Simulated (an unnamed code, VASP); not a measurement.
Two plane-wave programs on Ru

```xyz
1
Lattice="-1.6996 1.6996 1.6996 1.6996 -1.6996 1.6996 1.6996 1.6996 -1.6996" Properties=species:S:1:pos:R:3 pbc="T T T"
Ru    0.0000    0.0000    0.0000
```

Alike in both runs: task single point; functional PBEsol; k mesh 18 × 18 × 18; occupations gaussian, width 0.1 eV; no spin polarisation.

|  | VASP | unnamed code |
| --- | --- | --- |
| version | VASP 6.6.1 | unnamed code |
| potentials or method | VASP PAW PBE potentials, release 64 (Ru_pv), cutoff 500 eV | scalar-relativistic, plane waves, PAW |
| valence electrons in the cell | 14 | 16 |

```csv
,VASP,unnamed code,unnamed code less VASP
gap on the k mesh at the Fermi level (eV),none,none,-
pressure (GPa),-46.0,-46.0,+0.03
```

VASP's potentials were made for PBE, not for PBEsol. A gap of «none» marks a metal or a gap that the smearing closes. Both programs put the cell under strong tension, so it lies far from rest at this level. With one functional, cell and mesh, what is left measures potentials, basis and numerics. VASP's potentials hold 14 valence electrons a cell and the unnamed code's 16, so a difference there can come from the potentials and not from the codes.

Noted on VASP's run: the cell as given lies far from equilibrium.
